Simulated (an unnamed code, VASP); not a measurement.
**GaSb: VASP beside the unnamed code**

```xyz
2
Lattice="0.0000 2.9978 3.0590 3.0590 0.0000 3.0590 3.0590 2.9978 0.0000" Properties=species:S:1:pos:R:3 pbc="T T T"
Ga    0.0000    0.0000    0.0000
Sb    4.5885    4.4967    4.5885
```

Change from the starting cell: strain -0.0200 x Voigt [0, 1, 0, 0, 0, 0], atoms carried along.

Alike in both runs: task single point; functional PBE; k mesh 14 × 14 × 14; occupations gaussian, width 0.15 eV; no spin polarisation.

|  | VASP | unnamed code |
| --- | --- | --- |
| version | VASP 6.6.1 | unnamed code |
| potentials or method | VASP PAW PBE potentials, release 64 (Ga_d, Sb) | scalar-relativistic, plane waves, PAW |
| plane-wave cutoff (eV) | 520 | 420 |
| valence electrons in the cell | 18 | 28 |

```csv
,VASP,unnamed code,unnamed code less VASP
gap on the k mesh at the Fermi level (eV),0.10,0.10,-0.003
least direct gap on the mesh (eV),0.10,0.10,-0.003
pressure (GPa),3.6,3.5,-0.08
"traceless stress, the component that is largest in VASP (GPa)",0.55,0.55,+0.002
```

VASP's potentials hold 18 valence electrons a cell and the unnamed code's 28, so a difference there can come from the potentials and not from the codes.

Spin-orbit coupling is off throughout.

How long it took:

- unnamed code: 10 s of wall time on 1 thread of an Intel Xeon 6975P-C (Granite Rapids), started by `dft run input.yaml --threads 1 --pin off --max-ram 2560MiB --backend cpu --events-out ev --progress --plain --runs-dir out`.

Each time is that of a single run on a shared host, so it is rough. A run may also have computed things that aren't shown. The unnamed code was a development build. These times show the scale of the cost.
